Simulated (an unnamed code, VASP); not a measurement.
WSe2: VASP beside the unnamed code

The input POSCAR:

```
WSe2
1.0
    3.3143636060      0.0000000000      0.0000000000
   -1.6571818030      2.8703230802      0.0000000000
    0.0000000000      0.0000000000     16.6586759938
W Se
1 2
Direct
    0.0000000000      0.0000000000      0.0037517988
    0.3333333333      0.6666666667      0.0997031696
    0.3333333333      0.6666666667      0.9002968304
```

File INCAR.step1:

```
  PREC = Accurate
  ENCUT = 520
  ISMEAR = 0
  SIGMA = 0.05
  LREAL = F
  LASPH = T
  NELM = 100
  NBANDS = 20
  GGA = PE
  ALGO = Normal
  EDIFF = 1E-4
  LWAVE = T
  LCHARG = F
```

File INCAR.step2:

```
  PREC = Accurate
  ENCUT = 520
  EDIFF = 1E-6
  ISMEAR = 0
  SIGMA = 0.05
  LREAL = F
  LASPH = T
  NELM = 100
  ALGO = Normal
  ISIF = 2
  LWAVE = F
  LCHARG = T
  METAGGA = R2SCAN
  LMIXTAU = T
  LELF = T
  LVHAR = T
  NBANDS = 20
  ISTART = 1
```

The input KPOINTS:

```
regular mesh
0
Gamma
  12 12 2
```

Input for the unnamed code:

```yaml
crystal:
  lattice:
    - [3.314363606, 0.0, 0.0]
    - [-1.657181803, 2.8703230802, 0.0]
    - [0.0, 0.0, 16.6586759938]
  atoms:
    - { symbol: W, position: [0.0, 0.0, 0.0037517988] }
    - { symbol: Se, position: [0.3333333333, 0.6666666667, 0.0997031696] }
    - { symbol: Se, position: [0.3333333333, 0.6666666667, 0.9002968304] }
basis:
  ecutwfc: 500
kpoints:
  mp_grid: { grid: [12, 12, 2] }
hamiltonian:
  xc: r2scan
scf:
  occupations: { method: gaussian, width: 0.05 }
output:
  forces: true
  stress: true
  eigenvalues: true
```

Change from the starting cell: all W atoms moved +0.062 Å, as atom 1 along Cartesian [0 0 1].

Alike in both runs: task single point; functional r2SCAN; k mesh 12 × 12 × 2; occupations gaussian, width 0.05 eV; no spin polarisation.

|  | VASP | unnamed code |
| --- | --- | --- |
| version | VASP 6.6.1 | unnamed code |
| potentials or method | VASP PAW PBE potentials, release 64 (W_sv, Se) | scalar-relativistic, plane waves, PAW |
| plane-wave cutoff (eV) | 520 | 500 |
| valence electrons in the cell | 26 | 46 |

|  | VASP | unnamed code | unnamed code less VASP |
| --- | --- | --- | --- |
| gap on the k mesh at the Fermi level (eV) | 1.64 | 1.65 | +0.002 |
| least direct gap on the mesh (eV) | 1.64 | 1.65 | +0.002 |
| rms of the force components (eV/Å) | 0.762 | 0.758 | -0.0042 |

VASP's potentials were made for PBE, not for r2SCAN. Atom by atom the forces differ by 0.021 eV/Å (rms over components). The functional is the same, so the differences come from potentials, cutoffs and numerics. VASP's potentials hold 26 valence electrons a cell and the unnamed code's 46, so a difference there can come from the potentials and not from the codes.

Neither program's run includes spin-orbit coupling.

Run times:

- unnamed code: 66 s of wall time on 1 thread of an Intel Xeon at 2.5 GHz (Skylake/Cascade Lake), started by `dft run input.yaml --threads 1 --pin off --max-ram 2560MiB --backend cpu --events-out ev --progress --plain --runs-dir out`.

Each run was timed once on a host shared with other jobs, which can slow it. A run may also have computed things that aren't shown. The unnamed code was a development build. These times show the scale of the cost.
